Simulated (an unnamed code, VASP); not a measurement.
Sc3SbP2 in VASP and in the unnamed code

```
CELL_PARAMETERS angstrom
3.91199 0.00000 0.00000
0.00000 3.91199 0.00000
0.00000 0.00000 7.77502
ATOMIC_POSITIONS crystal
Sc 0.00000 0.00000 0.00000
Sc 0.50000 0.00000 0.64571
Sc 0.00000 0.50000 0.35429
Sb 0.50000 0.50000 0.00000
P 0.50000 0.00000 0.31129
P 0.00000 0.50000 0.68871
```

Change from the starting cell: species swapped into the Mn3CoAs2 type (P-4m2, No. 115).

Alike in both runs: functional PBE; k mesh 4 × 4 × 4; occupations gaussian, width 0.1 eV; no spin polarisation.

The unnamed code relaxed the structure, and its values are those at the end. VASP's run is a single point on that final structure, the one shown.

|  | VASP | unnamed code |
| --- | --- | --- |
| version | VASP 6.6.1 | unnamed code |
| potentials or method | VASP PAW PBE potentials, release 64 (Sc_sv, Sb, P) | scalar-relativistic, plane waves, PAW |
| plane-wave cutoff (eV) | 520 | 420 |
| valence electrons in the cell | 48 | 58 |

```tsv
	VASP	unnamed code	unnamed code less VASP
gap on the k mesh at the Fermi level (eV)	none	none	-
pressure (GPa)	0.1	0.0	-0.10
rms of the force components (eV/Å)	0.008	0.001	-0.0074
```

A gap of «none» marks a metal or a gap that the smearing closes. VASP's potentials hold 48 valence electrons a cell and the unnamed code's 58, so a difference there can come from the potentials and not from the codes.

The k mesh is coarse, so the values compare programs but aren't converged. Spin-orbit coupling is off throughout.

Run times:

- unnamed code: 72 s of wall time on 1 thread of an Intel Xeon at 2.7 GHz, started by `dft run input.yaml --threads 1 --pin off --max-ram 2560MiB --backend cpu --events-out ev --progress --plain --runs-dir out`.

Each time is that of a single run on a host shared with other jobs, which can slow it. The unnamed code's time covers its whole relaxation, of 9 steps. The unnamed code was a development build.
